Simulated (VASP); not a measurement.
# LiBr (Fm-3m) in VASP: equation of state with PBE

Aim: the equation of state of LiBr with PBE.

Program: VASP 6.6.1. These are calculated values, not measurements. Logs are shortened: lines on timing, memory, paths and dates and some standing lists are left out, and cuts for length are marked.

## (1) The cell of the first run

Symmetry: Fm-3m, No. 225, cubic system. Conventional cell: a = 5.501 Å, b = 5.501 Å, c = 5.501 Å, α = 90.00°, β = 90.00°, γ = 90.00°. Br (site symmetry m-3m) has 6 Li at 2.75 Å within 3.6 Å. Within 3.6 Å of Li (site symmetry m-3m) lie 6 Br at 2.75 Å.

## (2) Equation of state, PBE

Contents of POSCAR.step1:

```
LiBr
1.0
    0.0000000000      2.6655231818      2.6655231818
    2.6655231818      0.0000000000      2.6655231818
    2.6655231818      2.6655231818      0.0000000000
Br Li
1 1
Direct
    0.5000000000      0.5000000000      0.5000000000
    0.0000000000      0.0000000000      0.0000000000
```

Contents of POSCAR.step2:

```
LiBr
1.0
    0.0000000000      2.6944985299      2.6944985299
    2.6944985299      0.0000000000      2.6944985299
    2.6944985299      2.6944985299      0.0000000000
Br Li
1 1
Direct
    0.5000000000      0.5000000000      0.5000000000
    0.0000000000      0.0000000000      0.0000000000
```

Contents of POSCAR.step3:

```
LiBr
1.0
    0.0000000000      2.7228637568      2.7228637568
    2.7228637568      0.0000000000      2.7228637568
    2.7228637568      2.7228637568      0.0000000000
Br Li
1 1
Direct
    0.5000000000      0.5000000000      0.5000000000
    0.0000000000      0.0000000000      0.0000000000
```

Contents of POSCAR.step4:

```
LiBr
1.0
    0.0000000000      2.7506500000      2.7506500000
    2.7506500000      0.0000000000      2.7506500000
    2.7506500000      2.7506500000      0.0000000000
Br Li
1 1
Direct
    0.5000000000      0.5000000000      0.5000000000
    0.0000000000      0.0000000000      0.0000000000
```

Contents of POSCAR.step5:

```
LiBr
1.0
    0.0000000000      2.7778859297      2.7778859297
    2.7778859297      0.0000000000      2.7778859297
    2.7778859297      2.7778859297      0.0000000000
Br Li
1 1
Direct
    0.5000000000      0.5000000000      0.5000000000
    0.0000000000      0.0000000000      0.0000000000
```

Contents of POSCAR.step6:

```
LiBr
1.0
    0.0000000000      2.8045980100      2.8045980100
    2.8045980100      0.0000000000      2.8045980100
    2.8045980100      2.8045980100      0.0000000000
Br Li
1 1
Direct
    0.5000000000      0.5000000000      0.5000000000
    0.0000000000      0.0000000000      0.0000000000
```

Contents of POSCAR.step7:

```
LiBr
1.0
    0.0000000000      2.8308107257      2.8308107257
    2.8308107257      0.0000000000      2.8308107257
    2.8308107257      2.8308107257      0.0000000000
Br Li
1 1
Direct
    0.5000000000      0.5000000000      0.5000000000
    0.0000000000      0.0000000000      0.0000000000
```

Contents of INCAR:

```
GGA      = PE             # functional
ISMEAR   = 0              # smearing method
SIGMA    = 0.03           # smearing width, eV
LWAVE    = F              # write WAVECAR
LCHARG   = F              # write CHGCAR
ISIF     = 2              # what is computed and relaxed
NSW      = 0              # ionic steps
ENCUT    = 700            # plane-wave cutoff, eV
PREC     = Accurate       # precision mode
LASPH    = T              # aspherical terms in the spheres
LREAL    = F              # projectors in reciprocal space
ALGO     = Normal         # electronic algorithm
EDIFF    = 1E-7           # SCF threshold, eV
NELM     = 120            # most SCF steps
GGA_COMPAT= F            
EFERMI   = MIDGAP
```

Contents of KPOINTS:

```
k-points
0
Gamma
  7 7 7
```

Potentials or basis: VASP PAW PBE potentials, release 64 (Br_GW, Li_sv_GW).

Launch:

```sh
$ cat potpaw_PBE.64/Br_GW/POTCAR potpaw_PBE.64/Li_sv_GW/POTCAR > POTCAR
$ cp POSCAR.step1 POSCAR
$ mpirun -np 1 vasp_std > vasp.out
$ cp POSCAR.step2 POSCAR
$ mpirun -np 1 vasp_std > vasp.out
$ cp POSCAR.step3 POSCAR
$ mpirun -np 1 vasp_std > vasp.out
$ cp POSCAR.step4 POSCAR
$ mpirun -np 1 vasp_std > vasp.out
$ cp POSCAR.step5 POSCAR
$ mpirun -np 1 vasp_std > vasp.out
$ cp POSCAR.step6 POSCAR
$ mpirun -np 1 vasp_std > vasp.out
$ cp POSCAR.step7 POSCAR
$ mpirun -np 1 vasp_std > vasp.out
```

OUTCAR:

```text
GGA = PE
   ISMEAR = 0
   ISIF = 2
   NSW = 0
   ENCUT = 700
   PREC = Accurate
   LASPH = T
   LREAL = F
   EDIFF = 1E-7
   NELM = 120
   EFERMI = MIDGAP

 Found     20 irreducible k-points:

 Following reciprocal coordinates:
            Coordinates               Weight
  0.000000  0.000000  0.000000      1.000000
  0.142857  0.000000  0.000000      8.000000
  0.285714  0.000000  0.000000      8.000000
  0.428571  0.000000  0.000000      8.000000
  0.142857  0.142857  0.000000      6.000000
  0.285714  0.142857  0.000000     24.000000
   k-points           NKPTS =     20   k-points in BZ     NKDIM =     20   number of bands    NBANDS=      9
   number of dos      NEDOS =    301   number of ions     NIONS =      2
   total plane-waves  NPLWV =  46656
   dimension x,y,z NGX =    36 NGY =   36 NGZ =   36
   dimension x,y,z NGXF=    72 NGYF=   72 NGZF=   72
   ions per type =               1   1
   NGX,Y,Z   is equivalent  to a cutoff of  14.95, 14.95, 14.95 a.u.
   NGXF,Y,Z  is equivalent  to a cutoff of  29.90, 29.90, 29.90 a.u.
 SYSTEM =  unknown system
   PREC   = accura    normal or accurate (medium, high low for compatibility)
   ISTART =      0    job   : 0-new  1-cont  2-samecut
   ICHARG =      2    charge: 1-file 2-atom 10-const
   ISPIN  =      1    spin polarized calculation?
   LNONCOLLINEAR =      F non collinear calculations
   LSORBIT =      F    spin-orbit coupling
   LASPH  =      T    aspherical Exc in radial PAW
   ENCUT  =  700.0 eV  51.45 Ry    7.17 a.u.   8.64  8.64  8.64*2*pi/ulx,y,z
   NELM   =    120;   NELMIN=  2; NELMDL=  0     # of ELM steps
   EDIFF  = 0.1E-06   stopping-criterion for ELM
   LREAL  =      F    real-space projection
   EDIFFG = 0.1E-05   stopping-criterion for IOM
   NSW    =      0    number of steps for IOM
   IBRION =     -1    ionic relax: 0-MD 1-quasi-New 2-CG
   NFREE  =      0    steps in history (QN), initial steepest desc. (CG)
   ISIF   =      2    stress and relaxation
   ISYM   =      2    0-nonsym 1-usesym 2-fastsym
   POTIM  = 0.5000    time-step for ionic-motion
   TEBEG  =    0.0;   TEEND  =   0.0 temperature during run

   SCALEE = 1.0000    scale energy and forces
   PSTRESS=    0.0 pullay stress
   NELECT =      10.0000    total number of electrons
   NUPDOWN=      -1.0000    fix difference up-down
   EMIN   =  10.00;   EMAX   =-10.00  energy-range for DOS
   EFERMI =   0.00;   METHOD = MIDGAP
   ISMEAR =     0;   SIGMA  =   0.03  broadening in eV -4-tet -1-fermi 0-gaus
   EFERMI_NEDOS =   21; number of points for ismear=-14 and -15
   IALGO  =     38    algorithm
   IMIX   =      4    mixing-type and parameters
     AMIX     =   0.40;   BMIX     =  1.00
     AMIX_MAG =   1.60;   BMIX_MAG =  1.00
  volume/ion in A,a.u.               =      22.68       153.08
  Fermi-wavevector in a.u.,A,eV,Ry     =   0.988904  1.868757 13.305552  0.977931
  Thomas-Fermi vector in A             =   2.120464
   LORBIT       =      0    0 simple, 1 ext, 2 COOP (PROOUT), +10 PAW based schemes
   GGA     = PE    functional components
   LHFCALC =     F    Hartree Fock is set to
   AEXX    =    0.0000 exact exchange contribution
   IVDW    =     0    specifies the selected vdW correction
   LEPSILON=     F    determine dielectric tensor
   LRPA    =     F    only Hartree local field effects (RPA)

   CSHIFT  =0.1000    complex shift for real part using Kramers Kronig

   OMEGAMAX=  -1.0    maximum frequency
 non-spin polarized calculation
 Gauss-broadening in eV      SIGMA  =   0.03
  energy-cutoff  :      700.00
  volume of cell :       45.37
 maximum number of plane-waves:      1922
   NGX = 17   NGY = 17   NGZ = 17

 number of electron      10.0000000 magnetization

 number of electron       9.9999998 magnetization

 Free energy of the ion-electron system (eV)
  ---------------------------------------------------
  ext. energy  EPLUGINS =         0.00000000
  ---------------------------------------------------
  free energy    TOTEN  =        -8.40403619 eV

  energy without entropy =       -8.40403619  energy(sigma->0) =       -8.40403619

 E-fermi :   1.8294     XC(G=0):  -8.0695

 val. band max:       -0.4584667520   @ k =   0.0000   0.0000   0.0000
 cond. band min:       4.1173266190   @ k =   0.0000   0.0000   0.0000
 fundamental gap:      4.5757933710
 Fermi energy:         1.8294299335

 k-point     1 :       0.0000    0.0000    0.0000
  band No.  band energies     occupation
      1     -44.9813      2.00000
      2     -13.6217      2.00000
      3      -0.4585      2.00000
      4      -0.4585      2.00000
      5      -0.4585      2.00000
      6       4.1173      0.00000
      7       9.9654      0.00000
      8       9.9654      0.00000
      9       9.9654      0.00000

 k-point     2 :       0.1429    0.0000    0.0000
  band No.  band energies     occupation
      1     -44.9812      2.00000
      2     -13.5558      2.00000
      3      -1.1041      2.00000
      4      -0.5044      2.00000
      5      -0.5044      2.00000
      6       4.7421      0.00000
      7       9.0734      0.00000
      8       9.5688      0.00000
      9       9.5688      0.00000

 k-point     3 :       0.2857    0.0000    0.0000
  band No.  band energies     occupation
      1     -44.9809      2.00000
      2     -13.4003      2.00000
      3      -2.1909      2.00000
      4      -0.6012      2.00000
      5      -0.6012      2.00000
      6       5.2906      0.00000
      7       8.3665      0.00000
      8       8.3665      0.00000
      9       9.1186      0.00000

 k-point     4 :       0.4286    0.0000    0.0000
  band No.  band energies     occupation
      1     -44.9807      2.00000
      2     -13.2673      2.00000
      3      -2.8937      2.00000
      4      -0.6731      2.00000
      5      -0.6731      2.00000
      6       5.1509      0.00000
      7       7.6976      0.00000
      8       7.6976      0.00000
      9      10.2430      0.00000

 k-point     5 :       0.1429    0.1429    0.0000
  band No.  band energies     occupation
      1     -44.9811      2.00000
      2     -13.5332      2.00000
      3      -1.0602      2.00000
      4      -0.6661      2.00000
      5      -0.6661      2.00000
      6       5.0650      0.00000
      7       8.8697      0.00000
      8       8.8760      0.00000
      9       9.9353      0.00000

 k-point     6 :       0.2857    0.1429    0.0000
  band No.  band energies     occupation
      1     -44.9809      2.00000
      2     -13.4056      2.00000
      3      -1.9022      2.00000
      4      -0.8297      2.00000
      5      -0.7956      2.00000
      6       5.8900      0.00000
      7       7.8722      0.00000
      8       8.3626      0.00000
      9       9.4053      0.00000

 [... further k-points ...]

------------------------ aborting loop because EDIFF is reached ----------------------------------------

  FORCE on cell =-STRESS in cart. coord.  units (eV):
  Direction    XX          YY          ZZ          XY          YZ          ZX
  --------------------------------------------------------------------------------------
  -------------------------------------------------------------------------------------
  Total       -0.5076352     -0.5076352     -0.5076352     -0.0000000      0.0000000     -0.0000000
  in kB      -17.9266795    -17.9266795    -17.9266795     -0.0000000      0.0000000     -0.0000000
  external PRESSURE =     -17.9266795 kB  Pullay stress =       0.0000000 kB

 VOLUME and BASIS-vectors are now :
 -----------------------------------------------------------------------------
  energy-cutoff  :      700.00
  volume of cell :       45.37
      direct lattice vectors                 reciprocal lattice vectors
     0.000000000  2.830810726  2.830810726    -0.176627846  0.176627846  0.176627846
     2.830810726  0.000000000  2.830810726     0.176627846 -0.176627846  0.176627846
     2.830810726  2.830810726  0.000000000     0.176627846  0.176627846 -0.176627846

 POSITION                                       TOTAL-FORCE (eV/Angst)
 -----------------------------------------------------------------------------------
      2.83081      2.83081      2.83081        -0.000000      0.000000      0.000000
      0.00000      0.00000      0.00000         0.000000     -0.000000     -0.000000
 -----------------------------------------------------------------------------------
    total drift:                                0.000000      0.000000      0.000000

  FREE ENERGIE OF THE ION-ELECTRON SYSTEM (eV)
  ---------------------------------------------------
  free  energy   TOTEN  =        -8.4040361890 eV

  energy  without entropy=       -8.4040361890  energy(sigma->0) =       -8.40403619
```

It took 1.8 min on 1 thread of Intel Xeon Platinum 8259CL at 2.50GHz (Skylake/Cascade Lake), shared host; peak memory 0.21 GiB.

Results:

```yaml
Equilibrium_volume: 20.91 Å³/atom
Bulk_modulus: 26 GPa
Pressure_derivative_of_the_bulk_modulus: 4.4
```

Energy against volume, from the lowest point:
| volume (Å³/atom) | energy (meV/atom) |
| --- | --- |
| 18.939 | 17.79 |
| 19.563 | 7.83 |
| 20.187 | 2.11 |
| 20.812 | 0.00 |
| 21.436 | 0.97 |
| 22.060 | 4.55 |
| 22.685 | 10.35 |
